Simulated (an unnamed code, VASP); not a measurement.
## Ta2C: VASP beside the unnamed code

```
Ta C
1.0
     3.18254    0.00000    0.00000
    -1.59127    2.75616    0.00000
     0.00000    0.00000    4.65499
Ta C
2 1
Direct
  0.33333 0.66667 0.25288
  0.66667 0.33333 0.74712
  0.00000 0.00000 0.00000
```

Alike in both runs: task single point; functional PBEsol; k mesh 18 × 18 × 12; occupations gaussian, width 0.15 eV; no spin polarisation.

```csv
,VASP,unnamed code
version,VASP 6.6.1,unnamed code
potentials or method,"VASP PAW PBE potentials, release 64 (Ta_pv, C)","scalar-relativistic, plane waves, PAW"
plane-wave cutoff (eV),520,420
valence electrons in the cell,26,30
```

The unnamed code gave:

* gap on the k mesh at the Fermi level (eV): none
* pressure (GPa): 1.3
* traceless stress, the component that is largest in VASP (GPa): 19.83
* rms of the force components (eV/Å): 0.015

Problem. Estimate VASP's values.

Solution. gap on the k mesh at the Fermi level (eV): none; pressure (GPa): 1.8; traceless stress, the component that is largest in VASP (GPa): 19.75; rms of the force components (eV/Å): 0.037.

VASP's potentials were made for PBE, not for PBEsol. Atom by atom the forces differ by 0.022 eV/Å (rms over components). A gap of «none» marks a metal or a gap that the smearing closes. VASP's potentials hold 26 valence electrons a cell and the unnamed code's 30, so a difference there can come from the potentials and not from the codes.

Spin-orbit coupling is off throughout.

Run times:

- unnamed code: 8.3 s of wall time on 1 thread of an Intel Xeon Platinum 8488C (Sapphire Rapids), started by `dft run input.yaml --threads 1 --pin off --max-ram 2560MiB --backend cpu --events-out ev --progress --plain --runs-dir out`.

Each time is that of a single run on a shared host, so it is rough. A run may also have computed things that aren't shown. The unnamed code was a development build. These times show the scale of the cost.
